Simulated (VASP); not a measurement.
Runs of VASP 6.6.1 on Cr. The structure is that of space group P6_3/mmc (No. 194), or close to it. The cells are those of the table. 

```csv
cell,gap on the mesh (eV),pressure (GPa)
"a = 2.370, b = 2.370, c = 8.309 Å, angles 90.0, 90.0, 120.0°, 4 atoms",none,(b)
"a = 2.405, b = 2.405, c = 8.433 Å, angles 90.0, 90.0, 120.0°, 4 atoms",none,24.9
"a = 2.440, b = 2.440, c = 8.554 Å, angles 90.0, 90.0, 120.0°, 4 atoms",none,(a)
"a = 2.506, b = 2.506, c = 8.785 Å, angles 90.0, 90.0, 120.0°, 4 atoms",none,-9.7
"a = 2.568, b = 2.568, c = 9.005 Å, angles 90.0, 90.0, 120.0°, 4 atoms",none,-23.3
```

Alike in all rows: task single point; level PBEsol; potentials or basis VASP PAW PBE potentials, release 64 (Cr_pv); no spin polarisation; k mesh 16 × 16 × 4; cutoff (eV) 520; smearing fermi-dirac 0.1 eV.

Problem. Estimate the missing entries.

Solution. (a) 10.9; (b) 42.3.

Caveats: the PAW data sets were made with another functional, which shifts forces and pressure a little; the run has no spin polarisation.

A gap of «none» marks levels without a gap at the run's occupations.

Run times: 5 timed runs behind this (PBEsol single point; inputs of 4 atoms) needed 2.2 to 3.7 min of wall time each (median 2.4 min), on one MPI rank of Intel Xeon 6975P-C. Launch command: `mpirun -np 1 vasp_std > vasp.out`. The hosts were shared with other jobs, which can slow a run.
